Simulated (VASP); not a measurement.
# FePt (P4/mmm) in VASP: single point with PBE

Aim: the single point of FePt with PBE.

All numbers are computed with VASP 6.6.1; they aren't measurements. Logs are shortened: lines on timing, memory, paths and dates and some standing lists are left out, and cuts for length are marked.

## Step 1: The cell of the first run

Symmetry: P4/mmm, No. 123, tetragonal system. The conventional cell has a = 2.724 Å, b = 2.724 Å, c = 3.720 Å, α = 90.00°, β = 90.00°, γ = 90.00°. Within 3.5 Å of Pt (site symmetry 4/mmm) lie 8 Fe at 2.68 Å and 4 Pt at 2.72 Å. Within 3.5 Å of Fe (site symmetry 4/mmm) lie 8 Pt at 2.68 Å and 4 Fe at 2.72 Å.

## Step 2: Single point, PBE

INCAR

```
SYSTEM = FePt
ALGO = Normal
EDIFF = 1E-6
ENCUT = 520
GGA = PE
ISIF = 2
ISMEAR = 0
LASPH = .True.
LCHARG = .True.
LELF = .True.
LREAL = .False.
LVHAR = .True.
LWAVE = .False.
NBANDS = 16
NELM = 80
PREC = Accurate
SIGMA = 0.05
```

KPOINTS

```
k-points
0
Gamma
  19 19 14
  0 0 0
```

POSCAR

```
FePt
1.0
    2.7235000000      0.0000000000      0.0000000000
    0.0000000000      2.7235000000      0.0000000000
    0.0000000000      0.0000000000      3.7200000000
Pt Fe
1 1
Direct
    0.5000000000      0.5000000000      0.5000000000
    0.0000000000      0.0000000000      0.0000000000
```

Potentials or basis: VASP PAW PBE potentials, release 64 (Pt, Fe).

The run is started by

```sh
cat potpaw_PBE.64/Pt/POTCAR potpaw_PBE.64/Fe/POTCAR > POTCAR
mpirun -np 1 vasp_std > vasp.out
```

OUTCAR:

```text
SYSTEM = FePt
   EDIFF = 1E-6
   ENCUT = 520
   GGA = PE
   ISIF = 2
   ISMEAR = 0
   LASPH = .True.
   LREAL = .False.
   NELM = 80
   PREC = Accurate

 ion  position               nearest neighbor table
   1  0.500  0.500  0.500-   2 2.68   2 2.68   2 2.68   2 2.68   2 2.68   2 2.68   2 2.68   2 2.68

   2  0.000  0.000  0.000-   1 2.68   1 2.68   1 2.68   1 2.68   1 2.68   1 2.68   1 2.68   1 2.68

  LATTYP: Found a simple tetragonal cell.
 ALAT       =     2.7235000000
 C/A-ratio  =     1.3658894804

  Lattice vectors:

 A1 = (   2.7235000000,   0.0000000000,   0.0000000000)
 A2 = (   0.0000000000,   2.7235000000,   0.0000000000)
 A3 = (   0.0000000000,   0.0000000000,   3.7200000000)

Analysis of symmetry for initial positions (statically):
=====================================================================
 Subroutine PRICEL returns:
 Original cell was already a primitive cell.

 Routine SETGRP: Setting up the symmetry group for a
 simple tetragonal supercell.

 Subroutine GETGRP returns: Found 16 space group operations
 (whereof 16 operations were pure point group operations)
 out of a pool of 16 trial point group operations.

The static configuration has the point symmetry D_4h.

Analysis of symmetry for dynamics (positions and initial velocities):
=====================================================================
 Subroutine PRICEL returns:
 Original cell was already a primitive cell.

 Routine SETGRP: Setting up the symmetry group for a
 simple tetragonal supercell.

 Subroutine GETGRP returns: Found 16 space group operations
 (whereof 16 operations were pure point group operations)
 out of a pool of 16 trial point group operations.

The dynamic configuration has the point symmetry D_4h.

 Subroutine INISYM returns: Found 16 space group operations
 (whereof 16 operations are pure point group operations),
 and found     1 'primitive' translations

----------------------------------------------------------------------------------------

                                     Primitive cell

  volume of cell :      27.5929

  direct lattice vectors                    reciprocal lattice vectors
     2.723500000  0.000000000  0.000000000     0.367174592  0.000000000  0.000000000
     0.000000000  2.723500000  0.000000000     0.000000000  0.367174592  0.000000000
     0.000000000  0.000000000  3.720000000     0.000000000  0.000000000  0.268817204

  length of vectors
     2.723500000  2.723500000  3.720000000     0.367174592  0.367174592  0.268817204

  position of ions in fractional coordinates (direct lattice)
     0.500000000  0.500000000  0.500000000
     0.000000000  0.000000000  0.000000000

  ion indices of the primitive-cell ions
   primitive index   ion index
                 1           1
                 2           2

----------------------------------------------------------------------------------------

 KPOINTS: k-points

Automatic generation of k-mesh.
 Grid dimensions read from file:
 generate k-points for:   19   19   14

 Generating k-lattice:

  Cartesian coordinates                     Fractional coordinates (reciprocal lattice)
     0.019324979  0.000000000  0.000000000     0.052631579  0.000000000  0.000000000
     0.000000000  0.019324979  0.000000000     0.000000000  0.052631579  0.000000000
     0.000000000  0.000000000  0.019201229     0.000000000  0.000000000  0.071428571

  Length of vectors
     0.019324979  0.019324979  0.019201229

  Shift w.r.t. Gamma in fractional coordinates (k-lattice)
     0.000000000  0.000000000  0.000000000

 Subroutine IBZKPT returns following result:
 ===========================================

 Found    440 irreducible k-points:

 Following reciprocal coordinates:
            Coordinates               Weight
  0.000000  0.000000  0.000000      1.000000
  0.052632  0.000000  0.000000      4.000000
  0.105263  0.000000  0.000000      4.000000
  0.157895  0.000000  0.000000      4.000000
  0.210526  0.000000  0.000000      4.000000
  0.263158  0.000000  0.000000      4.000000
[... 16 lines left out ...]
  0.263158  0.105263  0.000000      8.000000
  0.315789  0.105263  0.000000      8.000000
 [... further k-points ...]
   k-points           NKPTS =    440   k-points in BZ     NKDIM =    440   number of bands    NBANDS=     16
   number of dos      NEDOS =    301   number of ions     NIONS =      2
   total plane-waves  NPLWV =  11200
   dimension x,y,z NGX =    20 NGY =   20 NGZ =   28
   dimension x,y,z NGXF=    40 NGYF=   40 NGZF=   56
   ions per type =               1   1
   NGX,Y,Z   is equivalent  to a cutoff of  12.21, 12.21, 12.51 a.u.
   NGXF,Y,Z  is equivalent  to a cutoff of  24.42, 24.42, 25.03 a.u.
 SYSTEM =  FePt
   PREC   = accura    normal or accurate (medium, high low for compatibility)
   ISTART =      0    job   : 0-new  1-cont  2-samecut
   ICHARG =      2    charge: 1-file 2-atom 10-const
   ISPIN  =      1    spin polarized calculation?
   LNONCOLLINEAR =      F non collinear calculations
   LSORBIT =      F    spin-orbit coupling
   LASPH  =      T    aspherical Exc in radial PAW
   ENCUT  =  520.0 eV  38.22 Ry    6.18 a.u.   5.06  5.06  6.92*2*pi/ulx,y,z
   NELM   =     80;   NELMIN=  2; NELMDL= -5     # of ELM steps
   EDIFF  = 0.1E-05   stopping-criterion for ELM
   LREAL  =      F    real-space projection
   EDIFFG = 0.1E-04   stopping-criterion for IOM
   NSW    =      0    number of steps for IOM
   IBRION =     -1    ionic relax: 0-MD 1-quasi-New 2-CG
   NFREE  =      0    steps in history (QN), initial steepest desc. (CG)
   ISIF   =      2    stress and relaxation
   ISYM   =      2    0-nonsym 1-usesym 2-fastsym
   POTIM  = 0.5000    time-step for ionic-motion
   TEBEG  =    0.0;   TEEND  =   0.0 temperature during run
   PSTRESS=    0.0 pullay stress
   NELECT =      18.0000    total number of electrons
   NUPDOWN=      -1.0000    fix difference up-down
   EMIN   =  10.00;   EMAX   =-10.00  energy-range for DOS
   EFERMI =   0.00;   METHOD = LEGACY
   ISMEAR =     0;   SIGMA  =   0.05  broadening in eV -4-tet -1-fermi 0-gaus
   EFERMI_NEDOS =   21; number of points for ismear=-14 and -15
   IALGO  =     38    algorithm
   IMIX   =      4    mixing-type and parameters
     AMIX     =   0.40;   BMIX     =  1.00
     AMIX_MAG =   1.60;   BMIX_MAG =  1.00
  volume/ion in A,a.u.               =      13.80        93.10
  Fermi-wavevector in a.u.,A,eV,Ry     =   1.419819  2.683070 27.427809  2.015887
  Thomas-Fermi vector in A             =   2.540800
   LORBIT       =      0    0 simple, 1 ext, 2 COOP (PROOUT), +10 PAW based schemes
   GGA     = PE    functional components
   LHFCALC =     F    Hartree Fock is set to
   AEXX    =    0.0000 exact exchange contribution
   IVDW    =     0    specifies the selected vdW correction
   LEPSILON=     F    determine dielectric tensor
   LRPA    =     F    only Hartree local field effects (RPA)
 non-spin polarized calculation
 Gauss-broadening in eV      SIGMA  =   0.05
  energy-cutoff  :      520.00
  volume of cell :       27.59
 maximum number of plane-waves:       766
   NGX = 11   NGY = 11   NGZ = 13

 number of electron      17.9999999 magnetization

 Free energy of the ion-electron system (eV)
  ---------------------------------------------------
  ext. energy  EPLUGINS =         0.00000000
  ---------------------------------------------------
  free energy    TOTEN  =       -14.05933924 eV

  energy without entropy =      -14.05364433  energy(sigma->0) =      -14.05649178

 E-fermi :   8.5402     XC(G=0): -13.1016

 val. band max:        8.5397597064   @ k =   0.3158   0.1053   0.0714
 cond. band min:       8.5403919427   @ k =   0.3158   0.3158   0.3571
 fundamental gap:      0.0006322362
 Fermi energy:         8.5402092634

 k-point     1 :       0.0000    0.0000    0.0000
  band No.  band energies     occupation
      1      -0.8850      2.00000
      2       2.3963      2.00000
      3       2.5089      2.00000
      4       5.6755      2.00000
      5       5.6755      2.00000
      6       6.9181      2.00000
[... 8 lines left out ...]
     15      20.4934      0.00000
     16      25.7711      0.00000

 k-point     2 :       0.0526    0.0000    0.0000
  band No.  band energies     occupation
      1      -0.8115      2.00000
      2       2.4392      2.00000
      3       2.5547      2.00000
      4       5.6181      2.00000
      5       5.6959      2.00000
      6       6.9368      2.00000
[... 8 lines left out ...]
     15      20.6329      0.00000
     16      25.8447      0.00000

 k-point     3 :       0.1053    0.0000    0.0000
  band No.  band energies     occupation
      1      -0.5957      2.00000
      2       2.5403      2.00000
      3       2.7159      2.00000
      4       5.4513      2.00000
      5       5.7564      2.00000
      6       6.9868      2.00000
[... 8 lines left out ...]
     15      21.0376      0.00000
     16      26.0400      0.00000

 k-point     4 :       0.1579    0.0000    0.0000
  band No.  band energies     occupation
      1      -0.2521      2.00000
      2       2.6762      2.00000
      3       3.0030      2.00000
      4       5.1933      2.00000
      5       5.8544      2.00000
      6       6.8787      2.00000
[... 8 lines left out ...]
     15      21.6720      0.00000
     16      26.2660      0.00000

 k-point     5 :       0.2105    0.0000    0.0000
  band No.  band energies     occupation
      1       0.1950      2.00000
      2       2.8494      2.00000
      3       3.3885      2.00000
      4       4.8770      2.00000
      5       5.9857      2.00000
      6       6.6408      2.00000
[... 8 lines left out ...]
     15      22.4919      0.00000
     16      25.3518      0.00000

 k-point     6 :       0.2632    0.0000    0.0000
  band No.  band energies     occupation
      1       0.7110      2.00000
      2       3.0579      2.00000
      3       3.8327      2.00000
      4       4.5442      2.00000
      5       6.1438      2.00000
      6       6.3857      2.00000
[... 8 lines left out ...]
     15      23.4546      0.00000
     16      24.3921      0.00000

 k-point     7 :       0.3158    0.0000    0.0000
  band No.  band energies     occupation
      1       1.2494      2.00000
      2       3.2966      2.00000
      3       4.2345      2.00000
      4       4.2763      2.00000
      5       6.1431      2.00000
      6       6.3189      2.00000
[... 8 lines left out ...]
     15      23.4868      0.00000
     16      24.5230      0.00000

 k-point     8 :       0.3684    0.0000    0.0000
  band No.  band energies     occupation
      1       1.7492      2.00000
      2       3.5585      2.00000
      3       3.9789      2.00000
      4       4.6387      2.00000
      5       5.9388      2.00000
      6       6.4954      2.00000
[... 8 lines left out ...]
     15      22.6471      0.00000
     16      24.2079      0.00000

 k-point     9 :       0.4211    0.0000    0.0000
  band No.  band energies     occupation
      1       2.1371      2.00000
      2       3.7982      2.00000
      3       3.8236      2.00000
      4       4.8449      2.00000
      5       5.7921      2.00000
      6       6.6490      2.00000
[... 8 lines left out ...]
     15      21.9035      0.00000
     16      23.1746      0.00000
[... 172 lines left out ...]
 k-point    19 :       0.4737    0.0526    0.0000
  band No.  band energies     occupation
      1       2.4428      2.00000
      2       3.6904      2.00000
      3       4.0229      2.00000
      4       4.6872      2.00000
      5       5.8073      2.00000
      6       6.1328      2.00000
[... 8 lines left out ...]
     15      21.3539      0.00000
     16      22.3190      0.00000

 k-point    20 :       0.1053    0.1053    0.0000
  band No.  band energies     occupation
      1      -0.3065      2.00000
      2       2.7625      2.00000
      3       2.8363      2.00000
      4       5.3628      2.00000
      5       5.6524      2.00000
      6       6.8565      2.00000
[... 8 lines left out ...]
     15      19.9656      0.00000
     16      26.3382      0.00000

 k-point    21 :       0.1579    0.1053    0.0000
  band No.  band energies     occupation
      1       0.0357      2.00000
      2       2.9177      2.00000
      3       3.0919      2.00000
      4       5.1440      2.00000
      5       5.6415      2.00000
      6       6.6265      2.00000
[... 8 lines left out ...]
     15      20.2473      0.00000
     16      26.6034      0.00000

 k-point    22 :       0.2105    0.1053    0.0000
  band No.  band energies     occupation
      1       0.4795      2.00000
      2       3.0819      2.00000
      3       3.4637      2.00000
      4       4.8329      2.00000
      5       5.6597      2.00000
      6       6.3622      2.00000
[... 8 lines left out ...]
     15      20.8187      0.00000
     16      26.3044      0.00000

 k-point    23 :       0.2632    0.1053    0.0000
  band No.  band energies     occupation
      1       0.9907      2.00000
      2       3.2759      2.00000
      3       3.8713      2.00000
      4       4.4967      2.00000
      5       5.6715      2.00000
      6       6.1148      2.00000
[... 8 lines left out ...]
     15      21.4653      0.00000
     16      25.3520      0.00000

 k-point    24 :       0.3158    0.1053    0.0000
  band No.  band energies     occupation
      1       1.5269      2.00000
      2       3.4909      2.00000
      3       4.1831      2.00000
      4       4.2138      2.00000
      5       5.6641      2.00000
      6       5.9538      2.00000
[... 8 lines left out ...]
     15      22.0195      0.00000
     16      24.5950      0.00000

 [... further k-points ...]

------------------------ aborting loop because EDIFF is reached ----------------------------------------

  FORCE on cell =-STRESS in cart. coord.  units (eV):
  Direction    XX          YY          ZZ          XY          YZ          ZX
  --------------------------------------------------------------------------------------
  -------------------------------------------------------------------------------------
  Total       -2.5165779     -2.5165779     -1.9282175      0.0000000      0.0000000     -0.0000000
  in kB     -146.1245747   -146.1245747   -111.9615503      0.0000000      0.0000000     -0.0000000
  external PRESSURE =    -134.7368999 kB  Pullay stress =       0.0000000 kB

 VOLUME and BASIS-vectors are now :
 -----------------------------------------------------------------------------
  energy-cutoff  :      520.00
  volume of cell :       27.59
      direct lattice vectors                 reciprocal lattice vectors
     2.723500000  0.000000000  0.000000000     0.367174592  0.000000000  0.000000000
     0.000000000  2.723500000  0.000000000     0.000000000  0.367174592  0.000000000
     0.000000000  0.000000000  3.720000000     0.000000000  0.000000000  0.268817204

 POSITION                                       TOTAL-FORCE (eV/Angst)
 -----------------------------------------------------------------------------------
      1.36175      1.36175      1.86000         0.000000      0.000000      0.000000
      0.00000      0.00000      0.00000         0.000000      0.000000      0.000000
 -----------------------------------------------------------------------------------
    total drift:                               -0.000000      0.000000      0.000000

  FREE ENERGIE OF THE ION-ELECTRON SYSTEM (eV)
  ---------------------------------------------------
  free  energy   TOTEN  =       -14.0593392352 eV

  energy  without entropy=      -14.0536443297  energy(sigma->0) =      -14.05649178
```

Wall time 92 s (1 thread of Intel Xeon Platinum 8488C (Sapphire Rapids), shared host); peak memory 0.31 GiB.

Results:

```yaml
Free_energy: -14.0593 eV
Pressure: -13.5 GPa
Band_gap_on_the_k_mesh: zero (bands 9 and 10 overlap by 1.37 eV)
```

Stress tensor (GPa, compression positive):
```
-14.61   0.00   0.00
  0.00 -14.61   0.00
  0.00   0.00 -11.20
```

Levels at points of the mesh, in eV from the Fermi level:
| k point | band 6 | band 7 | band 8 | band 9 | band 10 | band 11 | band 12 | band 13 |
| --- | --- | --- | --- | --- | --- | --- | --- | --- |
| (0.00, 0.00, 0.00) | -1.62 | -1.30 | -0.45 | 0.38 | 0.68 | 0.68 | 2.52 | 10.25 |
| (0.00, 0.00, 0.50) | -2.29 | -2.18 | -1.02 | -0.88 | -0.58 | -0.58 | 0.04 | 16.05 |

Caveat: the cell stands under tension; spin-orbit coupling is left out, which moves the levels of the heavy elements; the run has no spin polarisation. Spin polarisation is off, so any magnetic state and its effect on volume and gap are missing.
